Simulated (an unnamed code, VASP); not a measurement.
Rb in VASP and in the unnamed code

Contents of POSCAR:

```
Rb
1.0
    0.0000000000      3.5183295318      3.5183295318
    3.5183295318      0.0000000000      3.5183295318
    3.5183295318      3.5183295318      0.0000000000
Rb
1
Direct
    0.0000000000      0.0000000000      0.0000000000
```

INCAR.step1

```
PREC = Accurate
ENCUT = 550
ISMEAR = -1
SIGMA = 0.1
LREAL = F
LASPH = T
NELM = 120
GGA = PE
ALGO = Normal
EDIFF = 1E-5
LWAVE = T
LCHARG = F
GGA_COMPAT = F
IBRION = 2
ISIF = 3
EDIFFG = -0.005
NELMIN = 4
NSW = 100
```

INCAR.step2

```
PREC = Accurate
ENCUT = 550
EDIFF = 1E-7
ISMEAR = -1
SIGMA = 0.1
LREAL = F
LASPH = T
NELM = 120
ALGO = Normal
ISIF = 3
LWAVE = F
LCHARG = F
METAGGA = R2SCAN
LMIXTAU = T
IBRION = 2
NSW = 80
EDIFFG = -0.01
ISTART = 1
GGA_COMPAT = F
NELMIN = 4
```

KPOINTS

```
regular mesh
0
Gamma
  8 8 8
```

Input for the unnamed code:

```yaml
crystal:
  lattice:
    - [0.0, 3.5183295318, 3.5183295318]
    - [3.5183295318, 0.0, 3.5183295318]
    - [3.5183295318, 3.5183295318, 0.0]
  atoms:
    - { symbol: Rb, position: [0.0, 0.0, 0.0] }
hamiltonian:
  xc: r2scan
  pseudopotentials:
    kind: paw
    paw:
      Rb: "pseudopotentials/Rb.paw"
basis:
  ecutwfc: 500
  fft_grid_basis: typed
kpoints:
  mp_grid: { grid: [8, 8, 8], shift: [0, 0, 0] }
magnetization:
  spin_polarized: false
scf:
  occupations: { method: fermi_dirac, width: 0.1 }
relax:
  max_steps: 60
  f_tol: 0.01
  cell: {}
```

Alike in both runs: task relaxation of cell and atoms; functional r2SCAN; k mesh 8 × 8 × 8; occupations fermi-dirac, width 0.1 eV; no spin polarisation.

```csv
,VASP,unnamed code
version,VASP 6.6.1,unnamed code
potentials or method,"VASP PAW PBE potentials, release 64 (Rb_sv)","plane waves (500 eV) with PAW, scalar-relativistic"
plane-wave cutoff (eV),550,500
valence electrons in the cell,9,9
```

VASP gave:

```
relaxed volume (Å³/atom)                                                      : 95.86
relaxed length of the cell vector where the two differ most in proportion (Å) : 5.137
```

Problem. What did the unnamed code give for the same quantities?

Solution. Relaxed volume (Å³/atom): 95.60; relaxed length of the cell vector where the two differ most in proportion (Å): 5.132.

VASP's potentials were made for PBE, not for r2SCAN.

Wall times: r2SCAN relaxation in the unnamed code, 31 s on one thread of Intel Xeon Platinum 8259CL (Skylake/Cascade Lake). Each time covers all that its run computed. The hosts were shared with other jobs. The unnamed code was a development build.
